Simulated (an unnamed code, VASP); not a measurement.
**Two plane-wave programs on LuNb2Br3**

```
Lu Nb Br
1.0
     6.09701    0.00000    0.00000
    -3.04851    5.28017    0.00000
     0.00000    0.00000    4.32237
Lu Nb Br
1 2 3
Direct
  0.00000 0.00000 0.00000
  0.66667 0.33333 0.00000
  0.33333 0.66667 0.00000
  0.50000 0.50000 0.50000
  0.50000 0.00000 0.50000
  0.00000 0.50000 0.50000
```

Change from the starting cell: species swapped into the LaNi2Rh3 type (P6/mmm, No. 191).

Alike in both runs: functional PBE; k mesh 3 × 3 × 4; occupations gaussian, width 0.1 eV; no spin polarisation.

The unnamed code relaxed the structure, and its values are those at the end. VASP's run is a single point on that final structure, the one shown.

|  | VASP | unnamed code |
| --- | --- | --- |
| version | VASP 6.6.1 | unnamed code |
| potentials or method | VASP PAW PBE potentials, release 64 (Lu, Nb_sv, Br) | scalar-relativistic, plane waves, PAW |
| plane-wave cutoff (eV) | 520 | 420 |
| valence electrons in the cell | 72 | 72 |

|  | VASP | unnamed code | unnamed code less VASP |
| --- | --- | --- | --- |
| gap on the k mesh at the Fermi level (eV) | none | none | - |
| pressure (GPa) | 0.1 | 0.1 | +0.04 |

A gap of «none» marks a metal or a gap that the smearing closes.

The k mesh is coarse, so the values compare programs but aren't converged. Neither program's run includes spin-orbit coupling.

Cost of the runs:

- unnamed code: 32 s of wall time on 1 thread of an Arm Neoverse V1, started by `dft run input.yaml --threads 1 --pin off --max-ram 2048MiB --backend cpu --events-out ev --progress --plain --runs-dir out`.

Each run was timed once on a shared host, so it is rough. The unnamed code's time covers its whole relaxation, of 5 steps. The unnamed code was a development build. These times show the scale of the cost.
